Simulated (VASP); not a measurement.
Wanted: the native input for a VASP 6.6.1 run.

- Task: single point
- Functional: PBE
- Potentials or basis: VASP PAW PBE potentials, release 64 (K_sv)
- Cutoff: 400 eV
- k mesh: 6 × 6 × 6
- Occupations: gaussian, width 0.1 eV
- Spin: no spin polarisation
- Dipole correction: no
- Further INCAR settings: ALGO = Normal; EDIFF = 1e-06; NBANDS = 10

The structure of K lies in POSCAR:

```
K
1.0
    4.0710000000      0.0000000000      0.0000000000
    0.0000000000      4.0710000000      0.0000000000
    0.0000000000      0.0000000000      4.0710000000
K
1
Direct
    0.0000000000      0.0000000000      0.0000000000
```

One way to write it, as run:

INCAR

```
PREC = Accurate
ENCUT = 400
EDIFF = 1E-6
ISMEAR = 0
SIGMA = 0.1
LREAL = F
LASPH = T
NELM = 120
ALGO = Normal
ISIF = 2
LWAVE = F
LCHARG = F
GGA = PE
NBANDS = 10
GGA_COMPAT = F
```

KPOINTS

```
Automatic mesh
0
Gamma
  6 6 6
```

Potentials or basis: VASP PAW PBE potentials, release 64 (K_sv).

Launch:

```bash
$ cat potpaw_PBE.64/K_sv/POTCAR > POTCAR
$ mpirun -np 1 vasp_std > vasp.out
```

Results of the run:

* Pressure: 0.6 GPa
* Band gap on the k mesh: zero (an odd number of electrons rules out a gap without spin polarisation)

Run time: 6 s on 1 thread of AMD EPYC 7R13 Processor (Zen 3), on a shared host, peak memory 0.12 GiB.
